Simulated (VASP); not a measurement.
Wanted: the native input for a VASP 6.6.1 run.

```
Task                   : single point
Functional             : PBE
Potentials or basis    : VASP PAW PBE potentials, release 64 (Pt, Br)
Cutoff                 : 500 eV
k mesh                 : 14 × 14 × 14
Occupations            : gaussian, width 0.1 eV
Spin                   : no spin polarisation
Dipole correction      : no
Further INCAR settings : ALGO = Normal; EDIFF = 1e-06; NBANDS = 20
```

The structure of Pt2Br lies in POSCAR:

```
Pt2Br
1.0
    0.0000000000      3.0991096981      3.0991096981
    3.0991096981      0.0000000000      3.0991096981
    3.0991096981      3.0991096981      0.0000000000
Pt Br
2 1
Direct
    0.2500000000      0.2500000000      0.2500000000
    0.7500000000      0.7500000000      0.7500000000
    0.0000000000      0.0000000000      0.0000000000
```

The cell was generated, and may not be a known phase.

The input as run:

INCAR

```
ALGO = Normal
EDIFF = 1E-6
ENCUT = 500
GGA = PE
GGA_COMPAT = F
ISIF = 2
ISMEAR = 0
LASPH = T
LCHARG = F
LREAL = F
LWAVE = F
NBANDS = 20
NELM = 120
PREC = Accurate
SIGMA = 0.1
```

KPOINTS

```
k-points
0
Gamma
  14 14 14
```

Potentials or basis: VASP PAW PBE potentials, release 64 (Pt, Br).

Command:

```console
$ cat potpaw_PBE.64/Pt/POTCAR potpaw_PBE.64/Br/POTCAR > POTCAR
$ mpirun -np 1 vasp_std > vasp.out
```

It gave:

```json
{
 "Pressure": "-0.1 GPa",
 "Band gap on the k mesh": "zero (an odd number of electrons rules out a gap without spin polarisation)"
}
```

Caveat: spin-orbit coupling is left out, which moves the levels of the heavy elements.

Run time: 110 s on 1 thread of Intel Xeon 8481C (shared host), peak memory 0.25 GiB.
